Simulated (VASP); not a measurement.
# Sb in VASP: single point with HSE06

Aim: the single point of Sb with HSE06.

Everything below comes from runs of VASP 6.6.1. Logs are shortened: lines on timing, memory, paths and dates and some standing lists are left out, and cuts for length are marked.

### Step 1. The cell of the first run

The cell holds a sheet with vacuum, 2 atoms: a = 4.071 Å, b = 4.071 Å, c = 17.622 Å, α = 90.00°, β = 90.00°, γ = 120.00°.

### Step 2. Single point, HSE06

POSCAR

```
Sb
1.0
    4.0709270613      0.0000000000      0.0000000000
   -2.0354635307      3.5255262520      0.0000000000
    0.0000000000      0.0000000000     17.6224093583
Sb
2
Direct
    0.3333333333      0.6666666667      0.4539674364
    0.6666666667      0.3333333333      0.5460325636
```

INCAR.step1

```
PREC     = Accurate       # precision mode
ENCUT    = 400            # plane-wave cutoff, eV
EDIFF    = 1E-5           # SCF threshold, eV
ISMEAR   = 0              # smearing method
SIGMA    = 0.03           # smearing width, eV
LREAL    = F              # projectors in reciprocal space
LASPH    = T              # aspherical terms in the spheres
NELM     = 120            # most SCF steps
ALGO     = Normal         # electronic algorithm
ISIF     = 2              # what is computed and relaxed
LWAVE    = T              # write WAVECAR
LDIPOL   = T            
IDIPOL   = 3            
DIPOL    = 0.5 0.5 0.500
GGA      = PE             # functional
NBANDS   = 12             # bands
GGA_COMPAT= F            
NELMDL   = -8
```

INCAR.step2

```
PREC     = Accurate       # precision mode
ENCUT    = 400            # plane-wave cutoff, eV
EDIFF    = 1E-6           # SCF threshold, eV
ISMEAR   = 0              # smearing method
SIGMA    = 0.03           # smearing width, eV
LREAL    = F              # projectors in reciprocal space
LASPH    = T              # aspherical terms in the spheres
NELM     = 120            # most SCF steps
ALGO     = Normal         # electronic algorithm
ISIF     = 2              # what is computed and relaxed
LWAVE    = F              # write WAVECAR
LCHARG   = T              # write CHGCAR
LDIPOL   = T            
IDIPOL   = 3            
DIPOL    = 0.5 0.5 0.500
GGA      = PE             # functional
LHFCALC  = T              # exact exchange
HFSCREEN = 0.2079         # screening, 1/A
PRECFOCK = Normal       
LELF     = T              # ELF
LVHAR    = T            
LVACPOTAV= T            
ISTART   = 1            
NBANDS   = 12             # bands
GGA_COMPAT= F
```

KPOINTS

```
Automatic mesh
0
Gamma
  6 6 1
```

Potentials or basis: VASP PAW PBE potentials, release 64 (Sb).

Started as:

```bash
cat potpaw_PBE.64/Sb/POTCAR > POTCAR
cp INCAR.step1 INCAR
mpirun -np 1 vasp_std > vasp.out
cp INCAR.step2 INCAR
mpirun -np 1 vasp_std > vasp.out
```

OUTCAR:

```text
PREC = Accurate
   ENCUT = 400
   EDIFF = 1E-6
   ISMEAR = 0
   LREAL = F
   LASPH = T
   NELM = 120
   ISIF = 2
   GGA = PE
   LHFCALC = T
   HFSCREEN = 0.2079
   PRECFOCK = Normal
   ISTART = 1

 ion  position               nearest neighbor table
   1  0.333  0.667  0.454-   2 2.86   2 2.86   2 2.86
   2  0.667  0.333  0.546-   1 2.86   1 2.86   1 2.86

  LATTYP: Found a hexagonal cell.
 ALAT       =     4.0709270613
 C/A-ratio  =     4.3288442885

  Lattice vectors:

 A1 = (   4.0709270613,   0.0000000000,   0.0000000000)
 A2 = (  -2.0354635307,   3.5255262520,   0.0000000000)
 A3 = (   0.0000000000,   0.0000000000,  17.6224093583)

Analysis of symmetry for initial positions (statically):
=====================================================================
 Subroutine PRICEL returns:
 Original cell was already a primitive cell.

 Routine SETGRP: Setting up the symmetry group for a
 hexagonal supercell.

 Subroutine GETGRP returns: Found 12 space group operations
 (whereof 12 operations were pure point group operations)
 out of a pool of 24 trial point group operations.

The static configuration has the point symmetry D_3d.

Analysis of symmetry for dynamics (positions and initial velocities):
=====================================================================
 Subroutine PRICEL returns:
 Original cell was already a primitive cell.

 Routine SETGRP: Setting up the symmetry group for a
 hexagonal supercell.

 Subroutine GETGRP returns: Found 12 space group operations
 (whereof 12 operations were pure point group operations)
 out of a pool of 24 trial point group operations.

The dynamic configuration has the point symmetry D_3d.

 Subroutine INISYM returns: Found 12 space group operations
 (whereof 12 operations are pure point group operations),
 and found     1 'primitive' translations

----------------------------------------------------------------------------------------

                                     Primitive cell

  volume of cell :     252.9196

  direct lattice vectors                    reciprocal lattice vectors
     4.070927061  0.000000000  0.000000000     0.245644293  0.141822799  0.000000000
    -2.035463531  3.525526252  0.000000000     0.000000000  0.283645597  0.000000000
     0.000000000  0.000000000 17.622409358     0.000000000  0.000000000  0.056745930

  length of vectors
     4.070927061  4.070927061 17.622409358     0.283645597  0.283645597  0.056745930

  position of ions in fractional coordinates (direct lattice)
     0.333333333  0.666666667  0.453967436
     0.666666667  0.333333333  0.546032564

  ion indices of the primitive-cell ions
   primitive index   ion index
                 1           1
                 2           2

----------------------------------------------------------------------------------------

 KPOINTS: Automatic mesh

Automatic generation of k-mesh.
 Grid dimensions read from file:
 generate k-points for:    6    6    1

 Generating k-lattice:

  Cartesian coordinates                     Fractional coordinates (reciprocal lattice)
     0.040940716  0.023637133  0.000000000     0.166666667  0.000000000  0.000000000
     0.000000000  0.047274266  0.000000000     0.000000000  0.166666667  0.000000000
     0.000000000  0.000000000  0.056745930     0.000000000  0.000000000  1.000000000

  Length of vectors
     0.047274266  0.047274266  0.056745930

  Shift w.r.t. Gamma in fractional coordinates (k-lattice)
     0.000000000  0.000000000  0.000000000

 Subroutine IBZKPT returns following result:
 ===========================================

 Found      7 irreducible k-points:

 Following reciprocal coordinates:
            Coordinates               Weight
  0.000000  0.000000  0.000000      1.000000
  0.166667 -0.000000  0.000000      6.000000
  0.333333 -0.000000  0.000000      6.000000
  0.500000 -0.000000  0.000000      3.000000
  0.166667  0.166667  0.000000      6.000000
  0.333333  0.166667  0.000000     12.000000
  0.333333  0.333333  0.000000      2.000000
   k-points           NKPTS =      7   k-points in BZ     NKDIM =     36   number of bands    NBANDS=     12
   number of dos      NEDOS =    301   number of ions     NIONS =      2
   total plane-waves  NPLWV =  94080
   dimension x,y,z NGX =    28 NGY =   28 NGZ =  120
   dimension x,y,z NGXF=    56 NGYF=   56 NGZF=  240
   ions per type =               2
   NGX,Y,Z   is equivalent  to a cutoff of  11.43, 11.43, 11.32 a.u.
   NGXF,Y,Z  is equivalent  to a cutoff of  22.87, 22.87, 22.64 a.u.
 SYSTEM =  unknown system
   PREC   = accura    normal or accurate (medium, high low for compatibility)
   ISTART =      1    job   : 0-new  1-cont  2-samecut
   ICHARG =      0    charge: 1-file 2-atom 10-const
   ISPIN  =      1    spin polarized calculation?
   LNONCOLLINEAR =      F non collinear calculations
   LSORBIT =      F    spin-orbit coupling
   LASPH  =      T    aspherical Exc in radial PAW
   ENCUT  =  400.0 eV  29.40 Ry    5.42 a.u.   6.64  6.64 28.74*2*pi/ulx,y,z
   NELM   =    120;   NELMIN=  2; NELMDL=  0     # of ELM steps
   EDIFF  = 0.1E-05   stopping-criterion for ELM
   LREAL  =      F    real-space projection
   EDIFFG = 0.1E-04   stopping-criterion for IOM
   NSW    =      0    number of steps for IOM
   IBRION =     -1    ionic relax: 0-MD 1-quasi-New 2-CG
   NFREE  =      0    steps in history (QN), initial steepest desc. (CG)
   ISIF   =      2    stress and relaxation
   ISYM   =      3    0-nonsym 1-usesym 2-fastsym
   POTIM  = 0.5000    time-step for ionic-motion
   TEBEG  =    0.0;   TEEND  =   0.0 temperature during run
   PSTRESS=    0.0 pullay stress
   NELECT =      10.0000    total number of electrons
   NUPDOWN=      -1.0000    fix difference up-down
   EMIN   =  10.00;   EMAX   =-10.00  energy-range for DOS
   EFERMI =   0.00;   METHOD = LEGACY
   ISMEAR =     0;   SIGMA  =   0.03  broadening in eV -4-tet -1-fermi 0-gaus
   EFERMI_NEDOS =   21; number of points for ismear=-14 and -15
   IALGO  =     38    algorithm
   IMIX   =      1    mixing-type and parameters
     AMIX     =   0.40;   BMIX     =  1.00
     AMIX_MAG =   1.60;   BMIX_MAG =  1.00
  volume/ion in A,a.u.               =     126.46       853.39
  Fermi-wavevector in a.u.,A,eV,Ry     =   0.557717  1.053933  4.232070  0.311048
  Thomas-Fermi vector in A             =   1.592432
   LORBIT       =      0    0 simple, 1 ext, 2 COOP (PROOUT), +10 PAW based schemes
   GGA     = PE    functional components
   LHFCALC =     T    Hartree Fock is set to
   PRECFOCK=normal    Normal, Fast or Accurate (Low or Medium for compatibility)
   ENCUT4O =  -1.0   cutoff for four orbital integrals eV
   NKREDX  =     1    reduce k-point grid by
   NKREDY  =     1    reduce k-point grid by
   NKREDZ  =     1    reduce k-point grid by
   AEXX    =    0.2500 exact exchange contribution
   HFSCREEN=    0.2079 screening length (either q_TF or 0.3 A-1)
   HFSCREENC=   0.2079 screening length for correlation (either q_TF or 0.3 A-1)
   ENCUTFOCK=  -1.0 apply spherical cutoff to Coloumb kernel
   IVDW    =     0    specifies the selected vdW correction
   LEPSILON=     F    determine dielectric tensor
   LRPA    =     F    only Hartree local field effects (RPA)
 non-spin polarized calculation
 Gauss-broadening in eV      SIGMA  =   0.03
  energy-cutoff  :      400.00
  volume of cell :      252.92
 maximum number of plane-waves:      4653
 NGX is ok and might be reduce to    28

 number of electron      10.0000000 magnetization

 dipolmoment           0.000000      0.000000      0.000000 electrons x Angstroem

 Free energy of the ion-electron system (eV)
  ---------------------------------------------------
  ext. energy  EPLUGINS =         0.00000000
  ---------------------------------------------------
  free energy    TOTEN  =       -10.01545243 eV

  energy without entropy =      -10.01545243  energy(sigma->0) =      -10.01545243

 E-fermi :  -2.3353     XC(G=0):  -2.5723

 val. band max:       -2.5314213400   @ k =   0.0000   0.0000   0.0000
 cond. band min:      -0.7162889020   @ k =   0.3333  -0.0000   0.0000
 fundamental gap:      1.8151324380
 Fermi energy:        -2.3353370432

 k-point     1 :       0.0000    0.0000    0.0000
  band No.  band energies     occupation
      1     -15.1404      2.00000
      2      -9.3687      2.00000
      3      -3.1797      2.00000
      4      -2.5314      2.00000
      5      -2.5314      2.00000
      6      -0.2034      0.00000
      7       0.9839      0.00000
      8       0.9839      0.00000
      9       2.3598      0.00000
     10       2.5189      0.00000
     11       3.6690      0.00000
     12       4.4311      0.00000

 k-point     2 :       0.1667   -0.0000    0.0000
  band No.  band energies     occupation
      1     -14.8036      2.00000
      2      -9.3609      2.00000
      3      -4.5310      2.00000
      4      -3.1510      2.00000
      5      -3.0737      2.00000
      6      -0.1211      0.00000
      7       1.5512      0.00000
      8       1.5937      0.00000
      9       2.7207      0.00000
     10       2.8964      0.00000
     11       3.9169      0.00000
     12       4.6918      0.00000

 k-point     3 :       0.3333   -0.0000    0.0000
  band No.  band energies     occupation
      1     -13.8488      2.00000
      2     -10.0000      2.00000
      3      -5.9450      2.00000
      4      -3.9887      2.00000
      5      -3.4099      2.00000
      6      -0.7163      0.00000
      7       1.2480      0.00000
      8       1.8935      0.00000
      9       3.4919      0.00000
     10       3.6010      0.00000
     11       4.2986      0.00000
     12       5.2906      0.00000

 k-point     4 :       0.5000   -0.0000    0.0000
  band No.  band energies     occupation
      1     -12.9031      2.00000
      2     -11.0866      2.00000
      3      -5.8070      2.00000
      4      -4.3128      2.00000
      5      -4.1283      2.00000
      6      -0.3396      0.00000
      7       0.5401      0.00000
      8       1.8639      0.00000
      9       3.2034      0.00000
     10       5.0014      0.00000
     11       5.1076      0.00000
     12       5.4117      0.00000

 k-point     5 :       0.1667    0.1667    0.0000
  band No.  band energies     occupation
      1     -14.1509      2.00000
      2      -9.6665      2.00000
      3      -5.5315      2.00000
      4      -4.5991      2.00000
      5      -3.0899      2.00000
      6       0.2941      0.00000
      7       0.9416      0.00000
      8       2.1163      0.00000
      9       3.3215      0.00000
     10       3.3686      0.00000
     11       4.0091      0.00000
     12       4.9658      0.00000

 k-point     6 :       0.3333    0.1667    0.0000
  band No.  band energies     occupation
      1     -13.0066      2.00000
      2     -10.8159      2.00000
      3      -5.9270      2.00000
      4      -5.1242      2.00000
      5      -3.8087      2.00000
      6       0.1499      0.00000
      7       0.9597      0.00000
      8       1.7228      0.00000
      9       3.8122      0.00000
     10       4.5174      0.00000
     11       4.9831      0.00000
     12       5.7698      0.00000

 k-point     7 :       0.3333    0.3333    0.0000
  band No.  band energies     occupation
      1     -11.8703      2.00000
      2     -11.8703      2.00000
      3      -6.5401      2.00000
      4      -4.5257      2.00000
      5      -4.5257      2.00000
      6      -0.4900      0.00000
      7       1.8749      0.00000
      8       1.8749      0.00000
      9       4.7711      0.00000
     10       5.6374      0.00000
     11       5.6374      0.00000
     12       6.0989      0.00000

------------------------ aborting loop because EDIFF is reached ----------------------------------------

  FORCE on cell =-STRESS in cart. coord.  units (eV):
  Direction    XX          YY          ZZ          XY          YZ          ZX
  --------------------------------------------------------------------------------------
  -------------------------------------------------------------------------------------
  Total       -0.2337704     -0.2337704     -0.3872709      0.0000000     -0.0000000     -0.0000000
  in kB       -1.4808719     -1.4808719     -2.4532563      0.0000000     -0.0000000     -0.0000000
  external PRESSURE =      -1.8050001 kB  Pullay stress =       0.0000000 kB

 VOLUME and BASIS-vectors are now :
 -----------------------------------------------------------------------------
  energy-cutoff  :      400.00
  volume of cell :      252.92
      direct lattice vectors                 reciprocal lattice vectors
     4.070927061  0.000000000  0.000000000     0.245644293  0.141822799  0.000000000
    -2.035463531  3.525526252  0.000000000     0.000000000  0.283645597  0.000000000
     0.000000000  0.000000000 17.622409358     0.000000000  0.000000000  0.056745930

 POSITION                                       TOTAL-FORCE (eV/Angst)
 -----------------------------------------------------------------------------------
     -0.00000      2.35035      8.00000        -0.000000      0.000000      0.235611
      2.03546      1.17518      9.62241         0.000000     -0.000000     -0.235611
 -----------------------------------------------------------------------------------
    total drift:                               -0.000000      0.000000      0.000000

  FREE ENERGIE OF THE ION-ELECTRON SYSTEM (eV)
  ---------------------------------------------------
  free  energy   TOTEN  =       -10.0154524266 eV

  energy  without entropy=      -10.0154524266  energy(sigma->0) =      -10.01545243

 vacuum level on the upper side and lower side of the slab         2.730         2.730
```

Wall time 7.5 min (1 thread of Intel Xeon 8481C, shared host); peak memory 0.39 GiB.

What came out:

```yaml
Free_energy: -10.0155 eV
Largest_force: 0.236 eV/Å
Band_gap_on_the_k_mesh: 1.82 eV (least direct gap 2.33 eV)
```

Forces on the atoms (eV/Å):
```
Sb   0.000  0.000  0.236
Sb   0.000  0.000 -0.236
```

Caveat: the PAW data sets were made with another functional, which shifts forces and pressure a little; spin-orbit coupling is left out, which moves the levels of the heavy elements.
